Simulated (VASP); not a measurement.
Cd2Te, 3 atoms in the cell. It takes space group I4/mmm (No. 139, tetragonal). The conventional cell has a = 5.226 Å, b = 5.226 Å, c = 6.377 Å, α = 90.00°, β = 90.00°, γ = 90.00°. Cd (site symmetry -4m2) has 4 Te at 3.06 Å and 6 Cd at 3.19 to 3.70 Å within 4.0 Å. Te (site symmetry 4/mmm) has 8 Cd at 3.06 Å within 4.0 Å. The cell was generated, and may not be a known phase.

| Item | Value |
| --- | --- |
| Program | VASP 6.6.1 |
| Task | relaxation of cell and atoms |
| Functional | PBE |
| Potentials or basis | VASP PAW PBE potentials, release 64 (Cd, Te) |
| Cutoff | 500 eV |
| k mesh | 5 × 5 × 5 |
| Occupations | gaussian, width 0.2 eV |
| Spin | no spin polarisation |
| Dipole correction | no |
| Further INCAR settings | ALGO = Normal; EDIFF = 1e-07; IBRION = 2; EDIFFG = -0.08; NSW = 36; ISIF = 3 |

Potentials or basis: VASP PAW PBE potentials, release 64 (Cd, Te).

The run is started by

```console
$ cat potpaw_PBE.64/Cd/POTCAR potpaw_PBE.64/Te/POTCAR > POTCAR
$ mpirun -np 1 vasp_std > vasp.out
```

Hardware: 1 thread of Intel Xeon 8481C, on a shared host.

Q: Estimate the wall time of this run.

A: It took 3.9 min on 1 thread of Intel Xeon 8481C (shared host), peak memory 0.23 GiB. Counts: scf iterations 86, k points 18, ion steps 8.
